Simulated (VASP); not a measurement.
Wanted: the native input for a VASP 6.6.1 run.

* Task: single point
* Functional: PBE
* Potentials or basis: VASP PAW PBE potentials, release 64 (Ba_sv, Si)
* Cutoff: 520 eV
* k mesh: 8 × 8 × 8
* Occupations: gaussian, width 0.05 eV
* Spin: no spin polarisation
* Dipole correction: no
* Further INCAR settings: ALGO = Normal; EDIFF = 1e-07; NBANDS = 19

The structure of BaSi3 lies in POSCAR:

```
BaSi3
1.0
    4.5164167373     -0.0013226936     -0.0337185210
   -0.0013226936      4.4531709498      0.0069775073
   -0.0337185210      0.0069775073      4.4023270033
Ba Si
1 3
Direct
    0.0010656897     -0.0048455447      0.0005894820
   -0.0060536656      0.5079855677      0.5008739818
    0.5020399342      0.4983827844      0.0003017776
    0.5029480417     -0.0015228074      0.4982347586
```

This cell differs from its parent crystal: atoms moved at random and the cell strained at random.

These files were run (other wordings do the same):

INCAR

```
SYSTEM = BaSi3
PREC     = Accurate       ! precision mode
ENCUT    = 520            ! plane-wave cutoff, eV
EDIFF    = 1E-7           ! SCF threshold, eV
ISMEAR   = 0              ! smearing method
SIGMA    = 0.05           ! smearing width, eV
LREAL    = .False.        ! projectors in reciprocal space
LASPH    = .True.         ! aspherical terms in the spheres
NELM     = 60             ! most SCF steps
ALGO     = Normal         ! electronic algorithm
ISIF     = 2              ! what is computed and relaxed
LWAVE    = .False.        ! write WAVECAR
LCHARG   = .True.         ! write CHGCAR
GGA      = PE             ! functional
LELF     = .True.         ! ELF
LVHAR    = .True.       
NBANDS   = 19             ! bands
```

KPOINTS

```
Automatic mesh
0
Gamma
  8 8 8
  0 0 0
```

Potentials or basis: VASP PAW PBE potentials, release 64 (Ba_sv, Si).

Launch:

```console
$ cat potpaw_PBE.64/Ba_sv/POTCAR potpaw_PBE.64/Si/POTCAR > POTCAR
$ mpirun -np 1 vasp_std > vasp.out
```

It gave:

```yaml
Pressure: 2.0 GPa
Largest_force: 0.367 eV/Å
Band_gap_on_the_k_mesh: zero (bands 11 and 12 overlap by 1.96 eV)
```

Caveat: the cell differs from its parent crystal (atoms moved at random and the cell strained at random); spin-orbit coupling is left out, which moves the levels of the heavy elements.

Run time: 5.9 min on 1 thread of Intel Xeon 8259CL, with other jobs on the host, peak memory 0.51 GiB.
